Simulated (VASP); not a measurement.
# RaSi (Pm-3m) in VASP: a series of runs

RaSi is run at these levels: PBEsol; tasks: single point.

Everything below comes from runs of VASP 6.6.1. Logs are shortened: lines on timing, memory, paths and dates and some standing lists are left out, and cuts for length are marked.

## (1) The cell of the first run

The structure is cubic, space group Pm-3m (No. 221). The conventional cell has a = 4.391 Å, b = 4.391 Å, c = 4.391 Å, α = 90.00°, β = 90.00°, γ = 90.00°. Within 5.0 Å of Ra (site symmetry m-3m) lie 8 Si at 3.80 Å and 6 Ra at 4.39 Å. Within 5.0 Å of Si (site symmetry m-3m) lie 8 Ra at 3.80 Å and 6 Si at 4.39 Å.

## (2) Single point, PBEsol (42.34 Å³/atom)

Contents of INCAR:

```
PREC = Accurate ; ENCUT = 500
EDIFF = 1E-6 ; ISMEAR = 0
SIGMA = 0.05 ; LREAL = F
LASPH = T ; NELM = 120
ALGO = Normal ; ISIF = 2
LWAVE = F ; LCHARG = T
GGA = PS ; LELF = T
LVHAR = T ; NBANDS = 14
GGA_COMPAT = F
```

Contents of KPOINTS:

```
regular mesh
0
Gamma
  4 4 4
```

Contents of POSCAR:

```
RaSi
1.0
    4.3912333617      0.0000000000      0.0000000000
    0.0000000000      4.3912333617      0.0000000000
    0.0000000000      0.0000000000      4.3912333617
Ra Si
1 1
Direct
    0.0000000000      0.0000000000      0.0000000000
    0.5000000000      0.5000000000      0.5000000000
```

Potentials or basis: VASP PAW PBE potentials, release 64 (Ra_sv, Si).

On the command line:

```console
> cat potpaw_PBE.64/Ra_sv/POTCAR potpaw_PBE.64/Si/POTCAR > POTCAR
> mpirun -np 1 vasp_std > vasp.out
```

OUTCAR:

```text
PREC = Accurate
   ENCUT = 500
   EDIFF = 1E-6
   ISMEAR = 0
   LREAL = F
   LASPH = T
   NELM = 120
   ISIF = 2
   GGA = PS

 ion  position               nearest neighbor table
   1  0.000  0.000  0.000-
   2  0.500  0.500  0.500-

  LATTYP: Found a simple cubic cell.
 ALAT       =     4.3912333617

  Lattice vectors:

 A1 = (   4.3912333617,   0.0000000000,   0.0000000000)
 A2 = (   0.0000000000,   4.3912333617,   0.0000000000)
 A3 = (   0.0000000000,   0.0000000000,   4.3912333617)

Analysis of symmetry for initial positions (statically):
=====================================================================
 Subroutine PRICEL returns:
 Original cell was already a primitive cell.

 Routine SETGRP: Setting up the symmetry group for a
 simple cubic supercell.

 Subroutine GETGRP returns: Found 48 space group operations
 (whereof 48 operations were pure point group operations)
 out of a pool of 48 trial point group operations.

The static configuration has the point symmetry O_h .

Analysis of symmetry for dynamics (positions and initial velocities):
=====================================================================
 Subroutine PRICEL returns:
 Original cell was already a primitive cell.

 Routine SETGRP: Setting up the symmetry group for a
 simple cubic supercell.

 Subroutine GETGRP returns: Found 48 space group operations
 (whereof 48 operations were pure point group operations)
 out of a pool of 48 trial point group operations.

The dynamic configuration has the point symmetry O_h .

 Subroutine INISYM returns: Found 48 space group operations
 (whereof 48 operations are pure point group operations),
 and found     1 'primitive' translations

----------------------------------------------------------------------------------------

                                     Primitive cell

  volume of cell :      84.6758

  direct lattice vectors                    reciprocal lattice vectors
     4.391233362  0.000000000  0.000000000     0.227726454  0.000000000  0.000000000
     0.000000000  4.391233362  0.000000000     0.000000000  0.227726454  0.000000000
     0.000000000  0.000000000  4.391233362     0.000000000  0.000000000  0.227726454

  length of vectors
     4.391233362  4.391233362  4.391233362     0.227726454  0.227726454  0.227726454

  position of ions in fractional coordinates (direct lattice)
     0.000000000  0.000000000  0.000000000
     0.500000000  0.500000000  0.500000000

  ion indices of the primitive-cell ions
   primitive index   ion index
                 1           1
                 2           2

----------------------------------------------------------------------------------------

 KPOINTS: regular mesh

Automatic generation of k-mesh.
 Grid dimensions read from file:
 generate k-points for:    4    4    4

 Generating k-lattice:

  Cartesian coordinates                     Fractional coordinates (reciprocal lattice)
     0.056931613  0.000000000  0.000000000     0.250000000  0.000000000  0.000000000
     0.000000000  0.056931613  0.000000000     0.000000000  0.250000000  0.000000000
     0.000000000  0.000000000  0.056931613     0.000000000  0.000000000  0.250000000

  Length of vectors
     0.056931613  0.056931613  0.056931613

  Shift w.r.t. Gamma in fractional coordinates (k-lattice)
     0.000000000  0.000000000  0.000000000

 Subroutine IBZKPT returns following result:
 ===========================================

 Found     10 irreducible k-points:

 Following reciprocal coordinates:
            Coordinates               Weight
  0.000000  0.000000  0.000000      1.000000
  0.250000  0.000000  0.000000      6.000000
  0.500000  0.000000  0.000000      3.000000
  0.250000  0.250000  0.000000     12.000000
  0.500000  0.250000  0.000000     12.000000
  0.500000  0.500000  0.000000      3.000000
  0.250000  0.250000  0.250000      8.000000
  0.500000  0.250000  0.250000     12.000000
  0.500000  0.500000  0.250000      6.000000
  0.500000  0.500000  0.500000      1.000000
   k-points           NKPTS =     10   k-points in BZ     NKDIM =     10   number of bands    NBANDS=     14
   number of dos      NEDOS =    301   number of ions     NIONS =      2
   total plane-waves  NPLWV =  32768
   dimension x,y,z NGX =    32 NGY =   32 NGZ =   32
   dimension x,y,z NGXF=    64 NGYF=   64 NGZF=   64
   ions per type =               1   1
   NGX,Y,Z   is equivalent  to a cutoff of  12.11, 12.11, 12.11 a.u.
   NGXF,Y,Z  is equivalent  to a cutoff of  24.23, 24.23, 24.23 a.u.
 SYSTEM =  unknown system
   PREC   = accura    normal or accurate (medium, high low for compatibility)
   ISTART =      0    job   : 0-new  1-cont  2-samecut
   ICHARG =      2    charge: 1-file 2-atom 10-const
   ISPIN  =      1    spin polarized calculation?
   LNONCOLLINEAR =      F non collinear calculations
   LSORBIT =      F    spin-orbit coupling
   LASPH  =      T    aspherical Exc in radial PAW
   ENCUT  =  500.0 eV  36.75 Ry    6.06 a.u.   8.01  8.01  8.01*2*pi/ulx,y,z
   NELM   =    120;   NELMIN=  2; NELMDL= -5     # of ELM steps
   EDIFF  = 0.1E-05   stopping-criterion for ELM
   LREAL  =      F    real-space projection
   EDIFFG = 0.1E-04   stopping-criterion for IOM
   NSW    =      0    number of steps for IOM
   IBRION =     -1    ionic relax: 0-MD 1-quasi-New 2-CG
   NFREE  =      0    steps in history (QN), initial steepest desc. (CG)
   ISIF   =      2    stress and relaxation
   ISYM   =      2    0-nonsym 1-usesym 2-fastsym
   POTIM  = 0.5000    time-step for ionic-motion
   TEBEG  =    0.0;   TEEND  =   0.0 temperature during run
   PSTRESS=    0.0 pullay stress
   NELECT =      14.0000    total number of electrons
   NUPDOWN=      -1.0000    fix difference up-down
   EMIN   =  10.00;   EMAX   =-10.00  energy-range for DOS
   EFERMI =   0.00;   METHOD = LEGACY
   ISMEAR =     0;   SIGMA  =   0.05  broadening in eV -4-tet -1-fermi 0-gaus
   EFERMI_NEDOS =   21; number of points for ismear=-14 and -15
   IALGO  =     38    algorithm
   IMIX   =      4    mixing-type and parameters
     AMIX     =   0.40;   BMIX     =  1.00
     AMIX_MAG =   1.60;   BMIX_MAG =  1.00
  volume/ion in A,a.u.               =      42.34       285.71
  Fermi-wavevector in a.u.,A,eV,Ry     =   0.898527  1.697969 10.984667  0.807350
  Thomas-Fermi vector in A             =   2.021247
   LORBIT       =      0    0 simple, 1 ext, 2 COOP (PROOUT), +10 PAW based schemes
   GGA     = PS    functional components
   LHFCALC =     F    Hartree Fock is set to
   AEXX    =    0.0000 exact exchange contribution
   IVDW    =     0    specifies the selected vdW correction
   LEPSILON=     F    determine dielectric tensor
   LRPA    =     F    only Hartree local field effects (RPA)
 non-spin polarized calculation
 Gauss-broadening in eV      SIGMA  =   0.05
  energy-cutoff  :      500.00
  volume of cell :       84.68
 maximum number of plane-waves:      2176
   NGX = 17   NGY = 17   NGZ = 17

 number of electron      13.9999997 magnetization

 Free energy of the ion-electron system (eV)
  ---------------------------------------------------
  ext. energy  EPLUGINS =         0.00000000
  ---------------------------------------------------
  free energy    TOTEN  =        -6.85610571 eV

  energy without entropy =       -6.84948775  energy(sigma->0) =       -6.85279673

 E-fermi :   2.7483     XC(G=0):  -8.4519

 val. band max:        2.7156875623   @ k =   0.2500   0.2500   0.0000
 cond. band min:       3.1239647296   @ k =   0.5000   0.2500   0.2500
 fundamental gap:      0.4082771673
 Fermi energy:         2.7482772711

 k-point     1 :       0.0000    0.0000    0.0000
  band No.  band energies     occupation
      1     -27.0775      2.00000
      2      -8.6003      2.00000
      3      -8.6003      2.00000
      4      -8.6003      2.00000
      5      -4.1206      2.00000
      6       3.9128      0.00000
      7       3.9128      0.00000
      8       3.9128      0.00000
      9       3.9291      0.00000
     10       3.9291      0.00000
     11       5.1317      0.00000
     12       8.1823      0.00000
     13       8.1823      0.00000
     14       8.1823      0.00000

 k-point     2 :       0.2500    0.0000    0.0000
  band No.  band energies     occupation
      1     -27.0694      2.00000
      2      -8.9047      2.00000
      3      -8.5725      2.00000
      4      -8.5725      2.00000
      5      -3.6531      2.00000
      6       1.7097      2.00000
      7       3.6318      0.00000
      8       3.6318      0.00000
      9       4.2755      0.00000
     10       5.4832      0.00000
     11       7.1467      0.00000
     12       8.2094      0.00000
     13       8.2094      0.00000
     14       8.2763      0.00000

 k-point     3 :       0.5000    0.0000    0.0000
  band No.  band energies     occupation
      1     -27.0611      2.00000
      2      -9.1720      2.00000
      3      -8.5443      2.00000
      4      -8.5443      2.00000
      5      -3.1030      2.00000
      6       0.4987      2.00000
      7       3.3600      0.00000
      8       3.3600      0.00000
      9       4.8288      0.00000
     10       6.9681      0.00000
     11       8.0009      0.00000
     12       8.3634      0.00000
     13       8.8777      0.00000
     14       9.0972      0.00000

 k-point     4 :       0.2500    0.2500    0.0000
  band No.  band energies     occupation
      1     -27.0612      2.00000
      2      -8.8811      2.00000
      3      -8.8248      2.00000
      4      -8.5465      2.00000
      5      -3.4173      2.00000
      6       1.6841      2.00000
      7       2.7157      1.64335
      8       3.6826      0.00000
      9       5.0590      0.00000
     10       6.0610      0.00000
     11       6.4948      0.00000
     12       6.9606      0.00000
     13       8.7770      0.00000
     14       8.9616      0.00000

 k-point     5 :       0.5000    0.2500    0.0000
  band No.  band energies     occupation
      1     -27.0531      2.00000
      2      -9.1047      2.00000
      3      -8.8003      2.00000
      4      -8.5202      2.00000
      5      -3.1934      2.00000
      6       1.2293      2.00000
      7       2.7124      1.68998
      8       3.6874      0.00000
      9       4.9259      0.00000
     10       6.7294      0.00000
     11       6.9986      0.00000
     12       7.2675      0.00000
     13       7.4764      0.00000
     14       8.8559      0.00000

 k-point     6 :       0.5000    0.5000    0.0000
  band No.  band energies     occupation
      1     -27.0451      2.00000
      2      -9.0343      2.00000
      3      -9.0343      2.00000
      4      -8.4959      2.00000
      5      -3.2981      2.00000
      6       2.3531      2.00000
      7       2.3531      2.00000
      8       3.7817      0.00000
      9       4.2051      0.00000
     10       5.9699      0.00000
     11       6.2691      0.00000
     12       6.2691      0.00000
     13       9.5049      0.00000
     14       9.5049      0.00000

 k-point     7 :       0.2500    0.2500    0.2500
  band No.  band energies     occupation
      1     -27.0532      2.00000
      2      -8.8508      2.00000
      3      -8.7893      2.00000
      4      -8.7893      2.00000
      5      -3.2698      2.00000
      6       2.2957      2.00000
      7       2.3795      2.00000
      8       2.3795      2.00000
      9       5.9634      0.00000
     10       5.9634      0.00000
     11       6.6473      0.00000
     12       7.7146      0.00000
     13       8.0827      0.00000
     14       8.0827      0.00000

 k-point     8 :       0.5000    0.2500    0.2500
  band No.  band energies     occupation
      1     -27.0452      2.00000
      2      -9.0494      2.00000
      3      -8.7787      2.00000
      4      -8.7532      2.00000
      5      -3.1269      2.00000
      6       1.5786      2.00000
      7       2.0571      2.00000
      8       3.1240      0.00000
      9       5.3864      0.00000
     10       5.9258      0.00000
     11       6.4988      0.00000
     12       9.0574      0.00000
     13       9.1201      0.00000
     14       9.2273      0.00000

 k-point     9 :       0.5000    0.5000    0.2500
  band No.  band energies     occupation
      1     -27.0373      2.00000
      2      -8.9921      2.00000
      3      -8.9921      2.00000
      4      -8.7311      2.00000
      5      -3.0649      2.00000
      6       1.7633      2.00000
      7       1.7633      2.00000
      8       2.3685      2.00000
      9       5.1859      0.00000
     10       6.9927      0.00000
     11       6.9927      0.00000
     12       8.2842      0.00000
     13       9.9463      0.00000
     14       9.9463      0.00000

 k-point    10 :       0.5000    0.5000    0.5000
  band No.  band energies     occupation
      1     -27.0294      2.00000
      2      -8.9489      2.00000
      3      -8.9489      2.00000
      4      -8.9489      2.00000
      5      -2.7723      2.00000
      6       1.2986      2.00000
      7       1.2986      2.00000
      8       1.2986      2.00000
      9       7.7470      0.00000
     10       7.7470      0.00000
     11       7.7470      0.00000
     12       9.9607      0.00000
     13       9.9607      0.00000
     14       9.9607      0.00000

------------------------ aborting loop because EDIFF is reached ----------------------------------------

  FORCE on cell =-STRESS in cart. coord.  units (eV):
  Direction    XX          YY          ZZ          XY          YZ          ZX
  --------------------------------------------------------------------------------------
  -------------------------------------------------------------------------------------
  Total       -2.6663931     -2.6663931     -2.6663931      0.0000000      0.0000000      0.0000000
  in kB      -50.4516315    -50.4516315    -50.4516315      0.0000000      0.0000000      0.0000000
  external PRESSURE =     -50.4516315 kB  Pullay stress =       0.0000000 kB

 VOLUME and BASIS-vectors are now :
 -----------------------------------------------------------------------------
  energy-cutoff  :      500.00
  volume of cell :       84.68
      direct lattice vectors                 reciprocal lattice vectors
     4.391233362  0.000000000  0.000000000     0.227726454  0.000000000  0.000000000
     0.000000000  4.391233362  0.000000000     0.000000000  0.227726454  0.000000000
     0.000000000  0.000000000  4.391233362     0.000000000  0.000000000  0.227726454

 POSITION                                       TOTAL-FORCE (eV/Angst)
 -----------------------------------------------------------------------------------
      0.00000      0.00000      0.00000         0.000000      0.000000      0.000000
      2.19562      2.19562      2.19562         0.000000      0.000000      0.000000
 -----------------------------------------------------------------------------------
    total drift:                                0.000000      0.000000     -0.000000

  FREE ENERGIE OF THE ION-ELECTRON SYSTEM (eV)
  ---------------------------------------------------
  free  energy   TOTEN  =        -6.8561057064 eV

  energy  without entropy=       -6.8494877461  energy(sigma->0) =       -6.85279673
```

Wall time 15 s (1 thread of Intel Xeon Platinum 8259CL at 2.50GHz (Skylake/Cascade Lake), shared host); peak memory 0.19 GiB.

What came out:

| Property | Result |
| --- | --- |
| Free energy | -6.8561 eV |
| Pressure | -5.0 GPa |
| Band gap on the k mesh | zero (bands 7 and 8 overlap by 2.61 eV) |

Caveat: the cell stands under tension; the PAW data sets were made with another functional, which shifts forces and pressure a little; spin-orbit coupling is left out, which moves the levels of the heavy elements.

## (3) Single point, PBEsol

This run uses another cell than the first one, of 43.90 Å³/atom.

Contents of INCAR:

```
ALGO = Normal
EDIFF = 1E-6
ENCUT = 500
GGA = PS
GGA_COMPAT = False
ISIF = 2
ISMEAR = 0
LASPH = True
LCHARG = False
LREAL = False
LWAVE = False
NBANDS = 14
NELM = 120
PREC = Accurate
SIGMA = 0.05
```

Contents of KPOINTS:

```
k-points
0
Gamma
  4 4 4
```

Contents of POSCAR:

```
RaSi
1.0
    4.4447229456      0.0000000000      0.0000000000
    0.0000000000      4.4447229456      0.0000000000
    0.0000000000      0.0000000000      4.4447229456
Ra Si
1 1
Direct
    0.0000000000      0.0000000000      0.0000000000
    0.5000000000      0.5000000000      0.5000000000
```

Potentials or basis: VASP PAW PBE potentials, release 64 (Ra_sv, Si).

On the command line:

```console
> cat potpaw_PBE.64/Ra_sv/POTCAR potpaw_PBE.64/Si/POTCAR > POTCAR
> mpirun -np 1 vasp_std > vasp.out
```

It took 14 s on 1 thread of Intel Xeon Platinum 8259CL at 2.50GHz (Skylake/Cascade Lake), shared host; peak memory 0.19 GiB.

The run converged. Its results:

- Free energy: -6.7545 eV
- Pressure: -5.4 GPa
- Band gap on the k mesh: zero (bands 7 and 8 overlap by 2.49 eV)

Levels at points of the mesh, in eV from the Fermi level:
| k point | band 3 | band 4 | band 5 | band 6 | band 7 | band 8 | band 9 | band 10 | band 11 | band 12 |
| --- | --- | --- | --- | --- | --- | --- | --- | --- | --- | --- |
| (0.00, 0.00, 0.00) | -11.43 | -11.43 | -6.79 | 1.12 | 1.12 | 1.12 | 1.22 | 1.22 | 2.17 | 5.31 |
| (0.50, 0.00, 0.00) | -11.38 | -11.38 | -5.87 | -2.18 | 0.61 | 0.61 | 2.08 | 4.24 | 5.06 | 5.42 |
| (0.50, 0.50, 0.00) | -11.82 | -11.34 | -6.01 | -0.40 | -0.40 | 1.02 | 1.42 | 3.13 | 3.48 | 3.48 |
| (0.50, 0.50, 0.50) | -11.74 | -11.74 | -5.53 | -1.37 | -1.37 | -1.37 | 4.84 | 4.84 | 4.84 | 6.96 |

Caveat: the cell stands under tension; the PAW data sets were made with another functional, which shifts forces and pressure a little; spin-orbit coupling is left out, which moves the levels of the heavy elements.

The gap in the log of VASP goes by the Fermi energy; the results here count the filled bands.